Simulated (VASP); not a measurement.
Bi2Te3: single point with PBE

Bi2Te3:

```
CELL_PARAMETERS angstrom
1.60295 0.92546 12.53508
-1.60295 0.92546 12.53508
0.00000 -1.85093 12.53508
ATOMIC_POSITIONS crystal
Bi 0.39992 0.39992 0.39992
Bi 0.60008 0.60008 0.60008
Te 0.00000 0.00000 0.00000
Te 0.19974 0.19974 0.19974
Te 0.80026 0.80026 0.80026
```

```json
{
  "Program": "VASP 6.6.1",
  "Task": "single point",
  "Functional": "PBE",
  "Potentials or basis": "VASP PAW PBE potentials, release 64 (Bi_d, Te)",
  "Cutoff": "500 eV",
  "k mesh": "5 × 5 × 5",
  "Occupations": "fermi-dirac, width 0.05 eV",
  "Spin": "no spin polarisation",
  "Dipole correction": "no",
  "Further INCAR settings": "ALGO = Normal; EDIFF = 1e-06; NBANDS = 32"
}
```

```json
{
 "Pressure": "29.9 GPa",
 "Largest force": "0.009 eV/Å",
 "Band gap on the k mesh": "zero (bands 24 and 25 overlap by 4.90 eV)"
}
```

Forces in eV/Å, atoms in the order of the input:
```
Bi   0.000  0.000  0.001
Bi   0.000  0.000 -0.001
Te   0.000  0.000  0.000
Te   0.000  0.000 -0.009
Te   0.000  0.000  0.009
```

Levels at points of the mesh, in eV from the Fermi level:
```tsv
k point	band 22	band 23	band 24	band 25	band 26	band 27
(0.00, 0.00, 0.00)	2.76	2.76	3.43	3.43	5.64	5.64
```

Wall time 17 min on 1 thread of AMD EPYC 7R13 Processor (Zen 3) (shared host), peak memory 1.5 GiB.

Caveat: the k points lie up to 0.45 Å⁻¹ apart, too coarse for converged energies and pressures of a metal; spin-orbit coupling is left out, which moves the levels of the heavy elements.
